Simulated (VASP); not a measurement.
# Tl (P6_3/mmc) in VASP: notebook, part 2 of 2

VASP 6.6.1. Earlier steps stand in the parts before.

## 4. Single point, r2SCAN

POSCAR

```
Tl
1.0
    3.5390101918      0.0000000000      0.0000000000
   -1.7695050959      3.0648727304      0.0000000000
    0.0000000000      0.0000000000      5.5624920705
Tl
2
Direct
    0.3333333333      0.6666666667      0.2500000000
    0.6666666667      0.3333333333      0.7500000000
```

INCAR.step1

```
SYSTEM = Tl
PREC = Accurate
ENCUT = 520
ISMEAR = -1
SIGMA = 0.3
LREAL = .FALSE.
LASPH = .TRUE.
NELM = 100
NBANDS = 20
GGA = PE
ALGO = Normal
EDIFF = 1E-4
LWAVE = .TRUE.
LCHARG = .FALSE.
```

INCAR.step2

```
SYSTEM = Tl
PREC = Accurate
ENCUT = 520
EDIFF = 1E-6
ISMEAR = -1
SIGMA = 0.3
LREAL = .FALSE.
LASPH = .TRUE.
NELM = 100
ALGO = Normal
ISIF = 2
LWAVE = .FALSE.
LCHARG = .FALSE.
METAGGA = R2SCAN
LMIXTAU = .TRUE.
NBANDS = 20
ISTART = 1
```

KPOINTS

```
Automatic mesh
0
G
  10 10 6
  0 0 0
```

Launch:

```bash
cat potpaw_PBE.64/Tl_d/POTCAR > POTCAR
cp INCAR.step1 INCAR
mpirun -np 1 vasp_std > vasp.out
cp INCAR.step2 INCAR
mpirun -np 1 vasp_std > vasp.out
```

Wall time 2.4 min (1 thread of Intel Xeon 8481C, shared host); peak memory 0.21 GiB.

Results (log left out):

* Free energy: -106.4961 eV
* Pressure: 0.3 GPa
* Band gap on the k mesh: zero (bands 13 and 14 overlap by 5.74 eV)

Stress tensor (GPa, compression positive):
```
0.23 0.00 0.00
0.00 0.23 0.00
0.00 0.00 0.49
```

Levels at points of the mesh, in eV from the Fermi level:
```csv
k point,band 11,band 12,band 13,band 14,band 15,band 16
"(0.00, 0.00, 0.00)",-10.15,-5.30,-2.68,7.58,7.58,9.67
"(0.50, 0.00, 0.00)",-6.15,-4.95,-0.76,0.61,1.34,3.70
"(0.00, 0.00, 0.50)",-8.71,-8.71,3.48,3.48,8.58,8.58
"(0.50, 0.00, 0.50)",-5.11,-5.11,-2.20,-2.20,5.38,5.38
```

Caveat: so wide a smearing shifts energies and pressures; the PAW data sets were made with another functional, which shifts forces and pressure a little; spin-orbit coupling is left out, which moves the levels of the heavy elements.

## 5. Single point, r2SCAN

POSCAR is that of step 4.

INCAR.step1

```
  PREC = Accurate
  ENCUT = 520
  ISMEAR = -1
  SIGMA = 0.1
  LREAL = F
  LASPH = T
  NELM = 100
  NBANDS = 20
  GGA = PE
  ALGO = Normal
  EDIFF = 1E-4
  LWAVE = T
  LCHARG = F
```

INCAR.step2

```
  PREC = Accurate
  ENCUT = 520
  EDIFF = 1E-7
  ISMEAR = -1
  SIGMA = 0.1
  LREAL = F
  LASPH = T
  NELM = 100
  ALGO = Normal
  ISIF = 2
  LWAVE = F
  LCHARG = F
  METAGGA = R2SCAN
  LMIXTAU = T
  NBANDS = 20
  ISTART = 1
```

KPOINTS

```
Automatic mesh
0
Gamma
  5 5 3
```

Potentials or basis: VASP PAW PBE potentials, release 64 (Tl_d).

Launch:

```bash
cat potpaw_PBE.64/Tl_d/POTCAR > POTCAR
cp INCAR.step1 INCAR
mpirun -np 1 vasp_std > vasp.out
cp INCAR.step2 INCAR
mpirun -np 1 vasp_std > vasp.out
```

OUTCAR:

```text
PREC = Accurate
   ENCUT = 520
   EDIFF = 1E-7
   ISMEAR = -1
   LREAL = F
   LASPH = T
   NELM = 100
   ISIF = 2
   METAGGA = R2SCAN
   ISTART = 1

 ion  position               nearest neighbor table
   1  0.333  0.667  0.250-   2 3.45   2 3.45   2 3.45   2 3.45   2 3.45   2 3.45
   2  0.667  0.333  0.750-   1 3.45   1 3.45   1 3.45   1 3.45   1 3.45   1 3.45

  LATTYP: Found a hexagonal cell.
 ALAT       =     3.5390101918
 C/A-ratio  =     1.5717649199

  Lattice vectors:

[... 401 lines left out ...]

------------------------ aborting loop because EDIFF is reached ----------------------------------------

  FORCE on cell =-STRESS in cart. coord.  units (eV):
  Direction    XX          YY          ZZ          XY          YZ          ZX
  --------------------------------------------------------------------------------------
  -------------------------------------------------------------------------------------
  Total       -0.1211382     -0.1211382      0.3243724      0.0000000      0.0000000      0.0000000
  in kB       -3.2168307     -3.2168307      8.6137205      0.0000000      0.0000000      0.0000000
  external PRESSURE =       0.7266864 kB  Pullay stress =       0.0000000 kB

 VOLUME and BASIS-vectors are now :
 -----------------------------------------------------------------------------
  energy-cutoff  :      520.00
  volume of cell :       60.33
      direct lattice vectors                 reciprocal lattice vectors
     3.539010192  0.000000000  0.000000000     0.282564883  0.163138911  0.000000000
    -1.769505096  3.064872730  0.000000000     0.000000000  0.326277822  0.000000000
     0.000000000  0.000000000  5.562492071     0.000000000  0.000000000  0.179775537

 POSITION                                       TOTAL-FORCE (eV/Angst)
 -----------------------------------------------------------------------------------
     -0.00000      2.04325      1.39062         0.000000     -0.000000      0.000000
      1.76951      1.02162      4.17187        -0.000000      0.000000      0.000000
 -----------------------------------------------------------------------------------
    total drift:                               -0.000000      0.000000     -0.000000

  FREE ENERGIE OF THE ION-ELECTRON SYSTEM (eV)
  ---------------------------------------------------
  free  energy   TOTEN  =      -106.3475326945 eV

  energy  without entropy=     -106.3040181738  energy(sigma->0) =     -106.32577543
```

OUTCAR.step1:

```text
PREC = Accurate
   ENCUT = 520
   ISMEAR = -1
   LREAL = F
   LASPH = T
   NELM = 100
[... 435 lines left out ...]
 -----------------------------------------------------------------------------------
     -0.00000      2.04325      1.39062         0.000000     -0.000000      0.000000
      1.76951      1.02162      4.17187        -0.000000      0.000000      0.000000
 -----------------------------------------------------------------------------------
    total drift:                               -0.000000      0.000000     -0.000000

  FREE ENERGIE OF THE ION-ELECTRON SYSTEM (eV)
  ---------------------------------------------------
  free  energy   TOTEN  =        -4.4389008819 eV

  energy  without entropy=       -4.3954388874  energy(sigma->0) =       -4.41716988
```

Wall time 51 s (1 thread of Intel Xeon 8481C, shared host); peak memory 0.19 GiB.

What came out:

* Free energy: -106.3475 eV
* Pressure: 0.1 GPa
* Band gap on the k mesh: zero (bands 13 and 14 overlap by 1.96 eV)

Caveat: the k points lie up to 0.41 Å⁻¹ apart, too coarse for converged energies and pressures of a metal; the PAW data sets were made with another functional, which shifts forces and pressure a little; spin-orbit coupling is left out, which moves the levels of the heavy elements.

## 6. Summary

```csv
k mesh,smearing,gap on the mesh (eV),pressure (GPa)
10 × 10 × 6,fermi-dirac 0.03 eV,none,-0.1
10 × 10 × 6,fermi-dirac 0.1 eV,none,0.0
10 × 10 × 6,fermi-dirac 0.3 eV,none,0.3
5 × 5 × 3,fermi-dirac 0.1 eV,none,0.1
```

Alike in all rows: task single point; level r2SCAN; potentials or basis VASP PAW PBE potentials, release 64 (Tl_d); no spin polarisation; cell as given; cutoff (eV) 520.

Caveats: some runs use coarse meshes; the PAW data sets were made with another functional, which shifts forces and pressure a little; spin-orbit coupling is left out, which moves the levels of the heavy elements; so wide a smearing shifts energies and pressures (at least some runs).

Total energies depend on the potentials used, so only differences within one code and one set of settings carry meaning.
